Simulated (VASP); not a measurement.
Write the native input for VASP 6.6.1 that does the following.

| Property | Result |
| --- | --- |
| Task | single point |
| Functional | r2SCAN |
| Potentials or basis | VASP PAW PBE potentials, release 64 (Ta_pv, N) |
| Cutoff | 520 eV |
| k mesh | 12 × 12 × 12 |
| Occupations | gaussian, width 0.1 eV |
| Spin | no spin polarisation |
| Dipole correction | no |
| Further INCAR settings | ALGO = Normal; EDIFF = 1e-07; NBANDS = 33 |

TaN:

```
Ta N
1.0
     5.18263    0.00000    0.00000
    -2.59131    4.48829    0.00000
     0.00000    0.00000    2.89374
Ta N
3 3
Direct
  0.00000 0.00000 0.00000
  0.33333 0.66667 0.50000
  0.66667 0.33333 0.50000
  0.50000 0.00000 0.00000
  0.50000 0.50000 0.00000
  0.00000 0.50000 0.00000
```

One way to write it, as run:

POSCAR

```
TaN
1.0
    5.1826284370      0.0000000000      0.0000000000
   -2.5913142185      4.4882878848      0.0000000000
    0.0000000000      0.0000000000      2.8937394721
Ta N
3 3
Direct
    0.0000000000      0.0000000000      0.0000000000
    0.3333333333      0.6666666667      0.5000000000
    0.6666666667      0.3333333333      0.5000000000
    0.5000000000      0.0000000000      0.0000000000
    0.5000000000      0.5000000000      0.0000000000
    0.0000000000      0.5000000000      0.0000000000
```

INCAR.step1

```
SYSTEM = TaN
ALGO = Normal ; EDIFF = 1E-4
ENCUT = 520 ; GGA = PE
ISMEAR = 0 ; LASPH = .True.
LCHARG = .False. ; LREAL = .False.
LWAVE = .True. ; NBANDS = 33
NELM = 60 ; PREC = Accurate
SIGMA = 0.1
```

INCAR.step2

```
SYSTEM = TaN
ALGO = Normal ; EDIFF = 1E-7
ENCUT = 520 ; ISIF = 2
ISMEAR = 0 ; ISTART = 1
LASPH = .True. ; LCHARG = .False.
LMIXTAU = .True. ; LREAL = .False.
LWAVE = .False. ; METAGGA = R2SCAN
NBANDS = 33 ; NELM = 60
PREC = Accurate ; SIGMA = 0.1
```

KPOINTS

```
k-points
0
Gamma
  12 12 12
  0 0 0
```

Potentials or basis: VASP PAW PBE potentials, release 64 (Ta_pv, N).

Launch:

```bash
$ cat potpaw_PBE.64/Ta_pv/POTCAR potpaw_PBE.64/N/POTCAR > POTCAR
$ cp INCAR.step1 INCAR
$ mpirun -np 1 vasp_std > vasp.out
$ cp INCAR.step2 INCAR
$ mpirun -np 1 vasp_std > vasp.out
```

It gave:

The pressure is 9.9 GPa and the band gap on the k mesh is zero (bands 24 and 25 overlap by 2.29 eV).

Caveat: the cell stands under pressure; the PAW data sets were made with another functional, which shifts forces and pressure a little; spin-orbit coupling is left out, which moves the levels of the heavy elements.

Run time: 7.5 min on 1 thread of Intel(R) Xeon(R) 6975P-C (Granite Rapids), with other jobs on the host, peak memory 0.36 GiB.
